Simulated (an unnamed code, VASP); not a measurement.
## Two plane-wave programs on AlN

Contents of INCAR:

```
PREC = Accurate
ENCUT = 520
EDIFF = 1E-6
ISMEAR = 0
SIGMA = 0.05
LREAL = F
LASPH = T
NELM = 60
ALGO = Normal
ISIF = 2
LWAVE = F
LCHARG = F
NBANDS = 16
```

File KPOINTS:

```
Automatic mesh
0
Gamma
  9 9 6
```

Contents of POSCAR:

```
AlN
1.0
    3.1939629070      0.0000000000      0.0000000000
   -1.5969814535      2.7660530162      0.0000000000
    0.0000000000      0.0000000000      3.9981702366
Al N
2 2
Direct
    0.3333333333      0.6666666667      0.7718758780
    0.6666666667      0.3333333333      0.2718758780
    0.3333333333      0.6666666667      0.2078607238
    0.6666666667      0.3333333333      0.7078607238
```

Input for the unnamed code:

```yaml
crystal:
  lattice:
    - [3.193962907, 0.0, 0.0]
    - [-1.5969814535, 2.7660530162, 0.0]
    - [0.0, 0.0, 3.9981702366]
  atoms:
    - { symbol: Al, position: [0.3333333333, 0.6666666667, 0.771875878] }
    - { symbol: Al, position: [0.6666666667, 0.3333333333, 0.271875878] }
    - { symbol: "N", position: [0.3333333333, 0.6666666667, 0.2078607238] }
    - { symbol: "N", position: [0.6666666667, 0.3333333333, 0.7078607238] }
basis:
  ecutwfc: 520.0
kpoints:
  mp_grid: { grid: [9, 9, 6] }
hamiltonian:
  xc: lda
  pseudopotentials: { kind: paw, paw: { folder: soft_1 } }
scf:
  occupations: { method: gaussian, width: 0.05 }
output:
  forces: true
  stress: true
  eigenvalues: true
```

Change from the starting cell: mode 4 frozen in at -0.173 Å, equal normal strain along x, y and z -0.0250.

Alike in both runs: task single point; functional LDA; k mesh 9 × 9 × 6; occupations gaussian, width 0.05 eV; no spin polarisation.

```csv
,VASP,unnamed code
version,VASP 6.6.1,unnamed code
potentials or method,"VASP PAW LDA potentials, release 64 (Al, N), cutoff 520 eV","scalar-relativistic, plane waves, PAW"
valence electrons in the cell,16,16
```

|  | VASP | unnamed code | unnamed code less VASP |
| --- | --- | --- | --- |
| gap on the k mesh at the Fermi level (eV) | 4.35 | 4.38 | +0.028 |
| least direct gap on the mesh (eV) | 4.45 | 4.45 | -0.005 |
| pressure (GPa) | 30.6 | 29.5 | -1.15 |
| traceless stress, the component that is largest in VASP (GPa) | 30.07 | 29.59 | -0.473 |
| rms of the force components (eV/Å) | 1.497 | 1.456 | -0.0416 |

LDA's correlation is that of Perdew and Zunger in VASP and of Perdew and Wang (1992) in the unnamed code. Atom by atom the forces differ by 0.042 eV/Å (rms over components). Both programs put the cell under a high pressure, so it lies far from rest at this level.

Run times:

|  | unnamed code | VASP |
| --- | --- | --- |
| wall time | 0.99 s | not given |
| run on | 1 thread | 1 core |
| processor | AMD EPYC 9R45 (Zen 5) | Intel Xeon 6975P-C (Granite Rapids) |
| launch command | `dft run input.yaml --threads 1 --pin off --max-ram 2048MiB --backend cpu --events-out ev --progress --plain --runs-dir out` | `mpirun -np 1 vasp_std > vasp.out` |

Each run was timed once on a host shared with other jobs, which can slow it. A run may also have computed things that aren't shown. The unnamed code was a development build.
